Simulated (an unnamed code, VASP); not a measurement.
# SnAs2 in VASP and in the unnamed code

```xyz
3
Lattice="2.6259 1.5161 2.8475 -2.6259 1.5161 2.8475 0.0000 -3.0321 2.8475" Properties=species:S:1:pos:R:3 pbc="T T T"
Sn    0.0000    0.0000    4.2712
As    0.0000    0.0000    7.1616
As    0.0000    0.0000    1.3809
```

Alike in both runs: functional PBE; k mesh 12 × 12 × 12; occupations gaussian, width 0.1 eV; no spin polarisation.

The unnamed code relaxed the structure, and its values are those at the end. VASP's run is a single point on that final structure, the one shown.

|  | VASP | unnamed code |
| --- | --- | --- |
| version | VASP 6.6.1 | unnamed code |
| potentials or method | VASP PAW PBE potentials, release 64 (Sn_d, As) | scalar-relativistic, plane waves, PAW |
| plane-wave cutoff (eV) | 520 | 420 |
| valence electrons in the cell | 24 | 44 |

```csv
,VASP,unnamed code,unnamed code less VASP
gap on the k mesh at the Fermi level (eV),none,none,-
pressure (GPa),0.1,0.0,-0.05
```

A gap of «none» marks a metal or a gap that the smearing closes. The functional is the same, so the differences come from potentials, cutoffs and numerics. VASP's potentials hold 24 valence electrons a cell and the unnamed code's 44, so a difference there can come from the potentials and not from the codes.

How long it took:

|  | VASP | unnamed code |
| --- | --- | --- |
| wall time | not given | 99 s |
| run on | 1 core | 1 thread |
| processor | virtual AMD Turin | Arm Neoverse V1 |
| launch command | `mpirun -np 1 vasp_std > vasp.out` | `dft run input.yaml --threads 1 --pin off --max-ram 2560MiB --backend cpu --events-out ev --progress --plain --runs-dir out` |

Each time is that of a single run on a host shared with other jobs, which can slow it. The unnamed code's time covers its whole relaxation, of 5 steps. The unnamed code was a development build. These times show the scale of the cost.
